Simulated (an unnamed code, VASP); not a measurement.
**Two plane-wave programs on MgCd2Se3**

```xyz
6
Lattice="4.3384 0.0000 0.0000 -2.1692 3.7571 0.0000 0.0000 0.0000 10.5960" Properties=species:S:1:pos:R:3 pbc="T T T"
Mg    0.0000    0.0000    3.5074
Cd    0.0000    2.5047    0.0474
Cd    2.1692    1.2524    7.0351
Se    2.1692    1.2524    9.7125
Se    0.0000    0.0000    6.1054
Se    0.0000    2.5047    2.7312
```

Alike in both runs: functional PBE; k mesh 6 × 6 × 4; occupations gaussian, width 0.02 eV; no spin polarisation.

The unnamed code relaxed the structure, and its values are those at the end. VASP's run is a single point on that final structure, the one shown.

|  | VASP | unnamed code |
| --- | --- | --- |
| version | VASP 6.6.1 | unnamed code |
| potentials or method | VASP PAW PBE potentials, release 64 (Mg, Cd, Se) | scalar-relativistic, plane waves, PAW |
| plane-wave cutoff (eV) | 520 | 420 |
| valence electrons in the cell | 44 | 98 |

VASP gave:

```
gap on the k mesh at the Fermi level (eV) : 0.96
least direct gap on the mesh (eV)         : 0.96
pressure (GPa)                            : 0.2
rms of the force components (eV/Å)        : 0.010
```

Q: What did the unnamed code give for the same quantities?

A: gap on the k mesh at the Fermi level (eV): 0.96; least direct gap on the mesh (eV): 0.96; pressure (GPa): 0.0; rms of the force components (eV/Å): 0.000.

VASP's potentials hold 44 valence electrons a cell and the unnamed code's 98, so a difference there can come from the potentials and not from the codes.

Time and hardware:

- unnamed code: 13 s of wall time on 4 threads of an Arm Neoverse V2, started by `dft run input.yaml --threads 4 --pin off --max-ram 8192MiB --backend cpu --events-out ev --progress --plain --runs-dir out`.

Each time is that of a single run on a shared host, so it is rough. The unnamed code's time covers its whole relaxation, of 2 steps. The unnamed code was a development build. These times show the scale of the cost.
